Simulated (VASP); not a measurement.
Set up this calculation in VASP 6.6.1, as the native input.

```yaml
Task: single point
Functional: r2SCAN
Potentials_or_basis: VASP PAW PBE potentials, release 64 (Ta_pv, H)
Cutoff: 520 eV
k_mesh: 12 × 12 × 8
Occupations: gaussian, width 0.05 eV
Spin: no spin polarisation
Dipole_correction: no
Further_INCAR_settings: ALGO = Normal; EDIFF = 1e-06; NBANDS = 18
```

Ta2H:

```
Ta H
1.0
     1.72050   -2.37147    0.00000
     1.72050    2.37147    0.00000
     0.00000    0.00000    4.75857
Ta H
2 1
Direct
  0.01443 0.53564 0.26605
  0.50000 0.00000 0.73543
  0.00000 0.00000 0.00000
```

One way to write it, as run:

POSCAR

```
Ta2H
1.0
    1.7204951073     -2.3714690318      0.0000000000
    1.7204951073      2.3714690318      0.0000000000
    0.0000000000      0.0000000000      4.7585693900
Ta H
2 1
Direct
    0.0144258296      0.5356387778      0.2660546373
    0.5000000000      0.0000000000      0.7354302300
    0.0000000000      0.0000000000      0.0000000000
```

INCAR.step1

```
SYSTEM = Ta2H
PREC = Accurate
ENCUT = 520
ISMEAR = 0
SIGMA = 0.05
LREAL = .FALSE.
LASPH = .TRUE.
NELM = 100
NBANDS = 18
GGA = PE
ALGO = Normal
EDIFF = 1E-4
LWAVE = .TRUE.
LCHARG = .FALSE.
```

INCAR.step2

```
SYSTEM = Ta2H
PREC = Accurate
ENCUT = 520
EDIFF = 1E-6
ISMEAR = 0
SIGMA = 0.05
LREAL = .FALSE.
LASPH = .TRUE.
NELM = 100
ALGO = Normal
ISIF = 2
LWAVE = .FALSE.
LCHARG = .FALSE.
METAGGA = R2SCAN
LMIXTAU = .TRUE.
NBANDS = 18
ISTART = 1
```

KPOINTS

```
Automatic mesh
0
G
  12 12 8
  0 0 0
```

Potentials or basis: VASP PAW PBE potentials, release 64 (Ta_pv, H).

Launch:

```console
$ cat potpaw_PBE.64/Ta_pv/POTCAR potpaw_PBE.64/H/POTCAR > POTCAR
$ cp INCAR.step1 INCAR
$ mpirun -np 1 vasp_std > vasp.out
$ cp INCAR.step2 INCAR
$ mpirun -np 1 vasp_std > vasp.out
```

It gave:

| Item | Value |
| --- | --- |
| Pressure | 0.2 GPa |
| Largest force | 1.047 eV/Å |
| Band gap on the k mesh | zero (an odd number of electrons rules out a gap without spin polarisation) |

Caveat: the PAW data sets were made with another functional, which shifts forces and pressure a little; spin-orbit coupling is left out, which moves the levels of the heavy elements.

Wall time 9.5 min on 1 thread of Intel Xeon 6975P-C, on a shared host, peak memory 0.46 GiB.
